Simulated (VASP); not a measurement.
**AlGaN2: single point with r2SCAN**

Crystal: AlGaN2.

```
Al Ga N
1.0
     3.20130    0.00000    0.00000
     0.00000    3.20130    0.00000
     0.00000    0.00000    4.32389
Al Ga N
1 1 2
Cartesian
  1.6006 1.6006 2.1619
  0.0000 0.0000 0.0000
  1.6006 0.0000 3.1929
  0.0000 1.6006 1.1310
```

```json
{
  "Program": "VASP 6.6.1",
  "Task": "single point",
  "Functional": "r2SCAN",
  "Potentials or basis": "VASP PAW PBE potentials, release 64 (Al, Ga_d, N_h)",
  "Cutoff": "1460 eV",
  "k mesh": "8 × 8 × 6",
  "Occupations": "gaussian, width 0.02 eV",
  "Spin": "no spin polarisation",
  "Dipole correction": "no",
  "Further INCAR settings": "ALGO = Normal; EDIFF = 1e-06; NBANDS = 21"
}
```

```yaml
Pressure: -3.3 GPa
Largest_force: 0.085 eV/Å
Band_gap_on_the_k_mesh: 3.29 eV
```

Forces in eV/Å, atoms in the order of the input:
```
Al   0.000  0.000  0.000
Ga   0.000  0.000  0.000
N    0.000  0.000 -0.085
N    0.000  0.000  0.085
```

Stress tensor (GPa, compression positive):
```
-5.11  0.00  0.00
 0.00 -5.11  0.00
 0.00  0.00  0.26
```

Levels at points of the mesh, in eV from the valence-band top:
| k point | band 9 | band 10 | band 11 | band 12 | band 13 | band 14 | band 15 | band 16 | band 17 | band 18 |
| --- | --- | --- | --- | --- | --- | --- | --- | --- | --- | --- |
| (0.00, 0.00, 0.00) | -2.52 | -2.52 | -0.05 | 0.00 | 0.00 | 3.29 | 4.00 | 7.86 | 12.04 | 12.04 |
| (0.50, 0.00, 0.00) | -4.36 | -2.71 | -2.61 | -1.15 | -0.79 | 7.58 | 7.73 | 8.42 | 8.84 | 11.47 |
| (0.50, 0.50, 0.00) | -5.05 | -2.15 | -2.11 | -2.11 | -2.07 | 3.97 | 3.97 | 7.22 | 9.69 | 13.31 |
| (0.00, 0.00, 0.50) | -2.35 | -1.68 | -1.68 | -1.07 | -1.07 | 5.87 | 6.08 | 8.48 | 9.71 | 12.36 |
| (0.50, 0.00, 0.50) | -6.12 | -1.12 | -0.71 | -0.64 | -0.36 | 5.70 | 7.16 | 9.96 | 10.22 | 10.56 |
| (0.50, 0.50, 0.50) | -4.38 | -3.91 | -3.25 | -3.14 | -3.14 | 7.07 | 7.07 | 9.53 | 11.52 | 12.44 |

It took 8.6 min on 1 thread of Intel(R) Xeon(R) Platinum 8488C (Sapphire Rapids), with other jobs on the host, peak memory 0.51 GiB.

Caveat: the stress differs along the axes, from -5 to 0 GPa; the PAW data sets were made with another functional, which shifts forces and pressure a little.
